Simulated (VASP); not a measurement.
# Al in VASP: single point with PBE+D3(BJ)

Aim: the single point of Al with PBE+D3(BJ).

Program: VASP 6.6.1. These are calculated values, not measurements. Logs are shortened: lines on timing, memory, paths and dates and some standing lists are left out, and cuts for length are marked.

**1. The cell of the first run**

The cell holds a slab with vacuum, 17 atoms: a = 5.632 Å, b = 5.632 Å, c = 25.898 Å, α = 90.00°, β = 90.00°, γ = 120.00°.

**2. Single point, PBE+D3(BJ)**

INCAR reads:

```
SYSTEM = Al
  ALGO = Normal
  DIPOL = 0.5 0.5 0.472
  EDIFF = 1E-6
  ENCUT = 520
  GGA = PE
  IDIPOL = 3
  ISIF = 2
  ISMEAR = 0
  IVDW = 12
  LASPH = .TRUE.
  LCHARG = .FALSE.
  LDIPOL = .TRUE.
  LREAL = Auto
  LWAVE = .FALSE.
  NBANDS = 40
  NELM = 60
  PREC = Accurate
  SIGMA = 0.1
```

KPOINTS reads:

```
k-points
0
G
  6 6 1
  0 0 0
```

POSCAR reads:

```
Al
1.0
    5.6324246408      0.0000000000      0.0000000000
   -2.8162123204      4.8778228238      0.0000000000
    0.0000000000      0.0000000000     25.8982831923
Al
17
Direct
    0.3333332566      0.1666665702      0.3282070837
    0.3333333454      0.6666666907      0.3282070837
    0.8333331998      0.1666665702      0.3282070837
    0.8333332885      0.6666666907      0.3282070837
    0.6666666158      0.3333333454      0.4169939729
    0.6666666020      0.8333332609      0.4169939729
    0.1666666727      0.3333333454      0.4169939729
    0.1666666589      0.8333332609      0.4169939729
    0.0024054553      0.5012035263      0.5035449224
    0.0001379018      0.0000694982      0.5031621171
    0.4990383614      0.5012377629      0.5035377018
    0.4990381283     -0.0021981118      0.5035376246
    0.3334165741      0.6667085127      0.5942368413
    0.3445412502      0.1722713248      0.5904001391
    0.8280958281      0.6559680652      0.5904416091
    0.8280947741      0.1721302783      0.5904413002
    0.0007817946      0.0003946433      0.6702763991
```

Potentials or basis: VASP PAW PBE potentials, release 64 (Al).

Started as:

```bash
$ cat potpaw_PBE.64/Al/POTCAR > POTCAR
$ mpirun -np 1 vasp_std > vasp.out
```

OUTCAR:

```text
SYSTEM = Al
   EDIFF = 1E-6
   ENCUT = 520
   GGA = PE
   ISIF = 2
   ISMEAR = 0
   IVDW = 12
   LASPH = .TRUE.
   LREAL = Auto
   NELM = 60
   PREC = Accurate
 IVDW          = 12

 ion  position               nearest neighbor table
   1  0.333  0.167  0.328-   4 2.82   2 2.82   3 2.82   8 2.82   7 2.82   5 2.82   3 2.82   2 2.82
                             4 2.82
   2  0.333  0.667  0.328-   3 2.82   1 2.82   4 2.82   6 2.82   8 2.82   7 2.82   4 2.82   1 2.82
                             3 2.82
   3  0.833  0.167  0.328-   2 2.82   4 2.82   1 2.82   6 2.82   5 2.82   1 2.82   4 2.82   7 2.82
                             2 2.82
   4  0.833  0.667  0.328-   1 2.82   3 2.82   2 2.82   6 2.82   5 2.82   2 2.82   8 2.82   3 2.82
                             1 2.82
   5  0.667  0.333  0.417-  12 2.78  11 2.78   9 2.78   6 2.82   7 2.82   8 2.82   8 2.82   4 2.82
                             1 2.82   3 2.82   7 2.82   6 2.82
   6  0.667  0.833  0.417-  10 2.76  11 2.77  12 2.77   7 2.82   5 2.82   8 2.82   2 2.82   4 2.82
                             3 2.82   8 2.82   5 2.82   7 2.82
   7  0.167  0.333  0.417-  10 2.76   9 2.77  11 2.77   6 2.82   8 2.82   5 2.82   2 2.82   1 2.82
                             5 2.82   8 2.82   6 2.82   3 2.82
   8  0.167  0.833  0.417-  10 2.76   9 2.77  12 2.77   7 2.82   6 2.82   5 2.82   2 2.82   5 2.82
                             1 2.82   6 2.82   4 2.82   7 2.82
   9  0.002  0.501  0.504-  16 2.76  15 2.76   8 2.77   7 2.77   5 2.78  12 2.80  11 2.80  10 2.82
                            10 2.82  11 2.84  12 2.84  13 2.85
  10  0.000  0.000  0.503-   7 2.76   8 2.76   6 2.76  15 2.82  16 2.82  14 2.82  11 2.82  12 2.82
                             9 2.82   9 2.82  12 2.82  11 2.82
  11  0.499  0.501  0.504-  14 2.76  15 2.76   6 2.77   7 2.77   5 2.78  12 2.80   9 2.80  10 2.82
                            10 2.82   9 2.84  12 2.84  13 2.85
  12  0.499  0.998  0.504-  14 2.76  16 2.76   6 2.77   8 2.77   5 2.78  11 2.80   9 2.80  10 2.82
                            10 2.82   9 2.84  11 2.84  13 2.85
  13  0.333  0.667  0.594-  16 2.82  15 2.82  14 2.82  14 2.82  15 2.82  16 2.82   9 2.85  11 2.85
                            12 2.85
  14  0.345  0.172  0.590-  17 2.66  16 2.72  15 2.72  11 2.76  12 2.76  10 2.82  13 2.82  13 2.82
                            15 2.91  16 2.91
  15  0.828  0.656  0.590-  17 2.66  14 2.72  16 2.73   9 2.76  11 2.76  10 2.82  13 2.82  13 2.82
                            16 2.91  14 2.91
  16  0.828  0.172  0.590-  17 2.66  14 2.72  15 2.73   9 2.76  12 2.76  10 2.82  13 2.82  13 2.82
                            15 2.91  14 2.91
  17  0.001  0.000  0.670-  14 2.66  16 2.66  15 2.66

  LATTYP: Found a hexagonal cell.
 ALAT       =     5.6324246408
 C/A-ratio  =     4.5980700753

  Lattice vectors:

 A1 = (   5.6324246408,   0.0000000000,   0.0000000000)
 A2 = (  -2.8162123204,   4.8778228238,   0.0000000000)
 A3 = (   0.0000000000,   0.0000000000,  25.8982831923)

Analysis of symmetry for initial positions (statically):
=====================================================================
 Subroutine PRICEL returns:
 Original cell was already a primitive cell.

 Routine SETGRP: Setting up the symmetry group for a
 hexagonal supercell.

 Subroutine GETGRP returns: Found  2 space group operations
 (whereof  2 operations were pure point group operations)
 out of a pool of 24 trial point group operations.

The static configuration has the point symmetry C_1h.

Analysis of symmetry for dynamics (positions and initial velocities):
=====================================================================
 Subroutine PRICEL returns:
 Original cell was already a primitive cell.

 Routine SETGRP: Setting up the symmetry group for a
 hexagonal supercell.

 Subroutine GETGRP returns: Found  2 space group operations
 (whereof  2 operations were pure point group operations)
 out of a pool of 24 trial point group operations.

The dynamic configuration has the point symmetry C_1h.

 Subroutine INISYM returns: Found  2 space group operations
 (whereof  2 operations are pure point group operations),
 and found     1 'primitive' translations

----------------------------------------------------------------------------------------

                                     Primitive cell

  volume of cell :     711.5286

  direct lattice vectors                    reciprocal lattice vectors
     5.632424641  0.000000000  0.000000000     0.177543432  0.102504748  0.000000000
    -2.816212320  4.877822824  0.000000000     0.000000000  0.205009496  0.000000000
     0.000000000  0.000000000 25.898283192     0.000000000  0.000000000  0.038612598
[... 66 lines left out ...]

 Found     13 irreducible k-points:

 Following reciprocal coordinates:
            Coordinates               Weight
  0.000000  0.000000  0.000000      1.000000
  0.166667  0.000000  0.000000      2.000000
  0.000000  0.166667  0.000000      4.000000
  0.333333  0.000000  0.000000      2.000000
  0.000000  0.333333  0.000000      4.000000
  0.500000  0.000000  0.000000      1.000000
  0.000000  0.500000  0.000000      2.000000
  0.166667  0.166667  0.000000      4.000000
 -0.166667  0.333333  0.000000      2.000000
  0.333333  0.166667  0.000000      4.000000
 -0.166667  0.500000  0.000000      4.000000
  0.500000  0.333333  0.000000      4.000000
  0.333333  0.333333  0.000000      2.000000
   k-points           NKPTS =     13   k-points in BZ     NKDIM =     13   number of bands    NBANDS=     40
   number of dos      NEDOS =    301   number of ions     NIONS =     17
   total plane-waves  NPLWV = 345744
   dimension x,y,z NGX =    42 NGY =   42 NGZ =  196
   dimension x,y,z NGXF=    84 NGYF=   84 NGZF=  392
   ions per type =              17
   NGX,Y,Z   is equivalent  to a cutoff of  12.40, 12.40, 12.58 a.u.
   NGXF,Y,Z  is equivalent  to a cutoff of  24.79, 24.79, 25.16 a.u.
 SYSTEM =  Al
   PREC   = accura    normal or accurate (medium, high low for compatibility)
   ISTART =      0    job   : 0-new  1-cont  2-samecut
   ICHARG =      2    charge: 1-file 2-atom 10-const
   ISPIN  =      1    spin polarized calculation?
   LNONCOLLINEAR =      F non collinear calculations
   LSORBIT =      F    spin-orbit coupling
   LASPH  =      T    aspherical Exc in radial PAW
   ENCUT  =  520.0 eV  38.22 Ry    6.18 a.u.  10.47 10.47 48.15*2*pi/ulx,y,z
   NELM   =     60;   NELMIN=  2; NELMDL= -5     # of ELM steps
   EDIFF  = 0.1E-05   stopping-criterion for ELM
   LREAL  =      T    real-space projection
   EDIFFG = 0.1E-04   stopping-criterion for IOM
   NSW    =      0    number of steps for IOM
   IBRION =     -1    ionic relax: 0-MD 1-quasi-New 2-CG
   NFREE  =      0    steps in history (QN), initial steepest desc. (CG)
   ISIF   =      2    stress and relaxation
   ISYM   =      2    0-nonsym 1-usesym 2-fastsym
   POTIM  = 0.5000    time-step for ionic-motion
   TEBEG  =    0.0;   TEEND  =   0.0 temperature during run
   PSTRESS=    0.0 pullay stress
   NELECT =      51.0000    total number of electrons
   NUPDOWN=      -1.0000    fix difference up-down
   EMIN   =  10.00;   EMAX   =-10.00  energy-range for DOS
   EFERMI =   0.00;   METHOD = LEGACY
   ISMEAR =     0;   SIGMA  =   0.10  broadening in eV -4-tet -1-fermi 0-gaus
   EFERMI_NEDOS =   21; number of points for ismear=-14 and -15
   IALGO  =     38    algorithm
   IMIX   =      4    mixing-type and parameters
     AMIX     =   0.40;   BMIX     =  1.00
     AMIX_MAG =   1.60;   BMIX_MAG =  1.00
  volume/ion in A,a.u.               =      41.85       282.45
  Fermi-wavevector in a.u.,A,eV,Ry     =   0.680039  1.285088  6.292064  0.462454
  Thomas-Fermi vector in A             =   1.758413
   LORBIT       =      0    0 simple, 1 ext, 2 COOP (PROOUT), +10 PAW based schemes
   GGA     = PE    functional components
   LHFCALC =     F    Hartree Fock is set to
   AEXX    =    0.0000 exact exchange contribution
   IVDW    =    12    specifies the selected vdW correction
   LEPSILON=     F    determine dielectric tensor
   LRPA    =     F    only Hartree local field effects (RPA)
 non-spin polarized calculation
 Gauss-broadening in eV      SIGMA  =   0.10
  energy-cutoff  :      520.00
  volume of cell :      711.53
 maximum number of plane-waves:     19273
 NGX is ok and might be reduce to    42

 dipolmoment           0.000000      0.000000     -0.001644 electrons x Angstroem

 number of electron      51.0000000 magnetization

 dipolmoment           0.000000      0.000000      0.025755 electrons x Angstroem

 Free energy of the ion-electron system (eV)
  ---------------------------------------------------
  ext. energy  EPLUGINS =         0.00000000
  ---------------------------------------------------
  free energy    TOTEN  =       -59.77232672 eV

  energy without entropy =      -59.72244822  energy(sigma->0) =      -59.74738747

 E-fermi :   0.7917     XC(G=0):  -4.7322

 val. band max:        0.7600067194   @ k =   0.0000   0.0000   0.0000
 cond. band min:       0.8030069245   @ k =   0.0000   0.0000   0.0000
 fundamental gap:      0.0430002051
 Fermi energy:         0.7917097321

 k-point     1 :       0.0000    0.0000    0.0000
  band No.  band energies     occupation
      1     -10.4159      2.00000
      2      -9.3285      2.00000
      3      -7.7525      2.00000
      4      -5.6814      2.00000
      5      -4.3951      2.00000
      6      -4.3866      2.00000
[... 509 lines left out ...]
     36       3.5713      0.00000
     37       3.6733      0.00000
 [bands above 37 left out]

------------------------ aborting loop because EDIFF is reached ----------------------------------------

 vacuum level on the upper side and lower side of the slab       (xc-potential included)        -0.062        -0.215

 Edisp (eV)   -4.56131

 E8    (eV) :    -2.1085

  FORCE on cell =-STRESS in cart. coord.  units (eV):
  Direction    XX          YY          ZZ          XY          YZ          ZX
  --------------------------------------------------------------------------------------
  -------------------------------------------------------------------------------------
  Total       1.05041     1.04052    -0.23364     0.00857    -0.00441    -0.00764
  in kB       2.36525     2.34297    -0.52610     0.01929    -0.00994    -0.01721
  external pressure =        1.39 kB  Pullay stress =        0.00 kB

 VOLUME and BASIS-vectors are now :
 -----------------------------------------------------------------------------
  energy-cutoff  :      520.00
  volume of cell :      711.53
      direct lattice vectors                 reciprocal lattice vectors
     5.632424641  0.000000000  0.000000000     0.177543432  0.102504748  0.000000000
    -2.816212320  4.877822824  0.000000000     0.000000000  0.205009496  0.000000000
     0.000000000  0.000000000 25.898283192     0.000000000  0.000000000  0.038612598

 POSITION                                       TOTAL-FORCE (eV/Angst)
 -----------------------------------------------------------------------------------
      1.40811      0.81297      8.50000        -0.078334     -0.045226      0.018486
      0.00000      3.25188      8.50000        -0.000224     -0.000129      0.014897
      4.22432      0.81297      8.50000         0.078007     -0.045101      0.018821
      2.81621      3.25188      8.50000        -0.000055      0.090107      0.018821
      2.81621      1.62594     10.79943         0.000176      0.000102      0.124678
      1.40811      4.06485     10.79943         0.070625      0.040776     -0.067091
[... 9 lines left out ...]
      4.17943      0.83962     15.29142         0.005249     -0.003149      0.002609
      0.00329      0.00193     17.35901         0.000313      0.000181     -0.004275
 -----------------------------------------------------------------------------------
    total drift:                                0.002185      0.002202     -0.007584

  FREE ENERGIE OF THE ION-ELECTRON SYSTEM (eV)
  ---------------------------------------------------
  free  energy   TOTEN  =       -64.3336371231 eV

  energy  without entropy=      -64.2837586225  energy(sigma->0) =      -64.30869787

 vacuum level on the upper side and lower side of the slab         4.737         4.612
```

Wall time 28 min (1 thread of AMD EPYC 7R13, shared host); peak memory 0.76 GiB.

What came out:

* Free energy: -64.3336 eV
* Largest force: 0.125 eV/Å
* Band gap on the k mesh: zero (an odd number of electrons rules out a gap without spin polarisation)
* Dispersion energy per atom: -0.268 eV

Forces in eV/Å, atoms in the order of the input:
```
Al  -0.078 -0.045  0.018
Al   0.000  0.000  0.015
Al   0.078 -0.045  0.019
Al   0.000  0.090  0.019
Al   0.000  0.000  0.125
Al   0.071  0.041 -0.067
Al   0.000 -0.081 -0.067
Al  -0.070  0.041 -0.067
Al   0.002  0.001  0.002
Al   0.000  0.000  0.000
Al  -0.002  0.001  0.001
Al  -0.001 -0.002  0.001
Al   0.001  0.001 -0.002
Al  -0.006 -0.003  0.003
Al   0.000  0.006  0.003
Al   0.005 -0.003  0.003
Al   0.000  0.000 -0.004
```

Levels at points of the mesh, in eV from the Fermi level:
| k point | band 23 | band 24 | band 25 | band 26 | band 27 | band 28 |
| --- | --- | --- | --- | --- | --- | --- |
| (0.00, 0.00, 0.00) | -2.21 | -1.98 | -0.54 | -0.54 | -0.35 | -0.03 |
| (0.50, 0.00, 0.00) | -0.60 | -0.12 | 0.08 | 0.29 | 0.43 | 0.53 |
| (0.00, 0.50, 0.00) | -0.60 | -0.12 | 0.07 | 0.29 | 0.43 | 0.53 |

The gap in the log of VASP goes by the Fermi energy; the results here count the filled bands.